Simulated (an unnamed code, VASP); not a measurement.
B6Pd in VASP and in the unnamed code

```
CELL_PARAMETERS angstrom
3.90620 0.00000 0.00000
0.00000 3.90620 0.00000
0.00000 0.00000 3.90620
ATOMIC_POSITIONS crystal
B 0.21035 0.00000 0.50000
B 0.78965 0.00000 0.50000
B 0.50000 0.21035 0.00000
B 0.50000 0.78965 0.00000
B 0.00000 0.50000 0.21035
B 0.00000 0.50000 0.78965
Pd 0.50000 0.50000 0.50000
```

Alike in both runs: functional PBE; k mesh 10 × 10 × 10; occupations gaussian, width 0.1 eV; no spin polarisation.

The unnamed code relaxed the structure, and its values are those at the end. VASP's run is a single point on that final structure, the one shown.

|  | VASP | unnamed code |
| --- | --- | --- |
| version | VASP 6.6.1 | unnamed code |
| potentials or method | VASP PAW PBE potentials, release 64 (B, Pd) | scalar-relativistic, plane waves, PAW |
| plane-wave cutoff (eV) | 520 | 420 |
| valence electrons in the cell | 28 | 36 |

VASP gave:

```
gap on the k mesh at the Fermi level (eV) : none
pressure (GPa)                            : 0.0
rms of the force components (eV/Å)        : 0.007
```

Task: What did the unnamed code give for the same quantities?

Result: gap on the k mesh at the Fermi level (eV): none; pressure (GPa): 0.0; rms of the force components (eV/Å): 0.000.

A gap of «none» marks a metal or a gap that the smearing closes. VASP's potentials hold 28 valence electrons a cell and the unnamed code's 36, so a difference there can come from the potentials and not from the codes.

Cost of the runs:

- unnamed code: 96 s of wall time on 1 thread of an Intel Xeon at 2.5 GHz (Skylake/Cascade Lake), started by `dft run input.yaml --threads 1 --pin off --max-ram 2560MiB --backend cpu --events-out ev --progress --plain --runs-dir out`.

Each run was timed once on a shared host, so it is rough. The unnamed code's time covers its whole relaxation, of 5 steps. The unnamed code was a development build. These times show the scale of the cost.
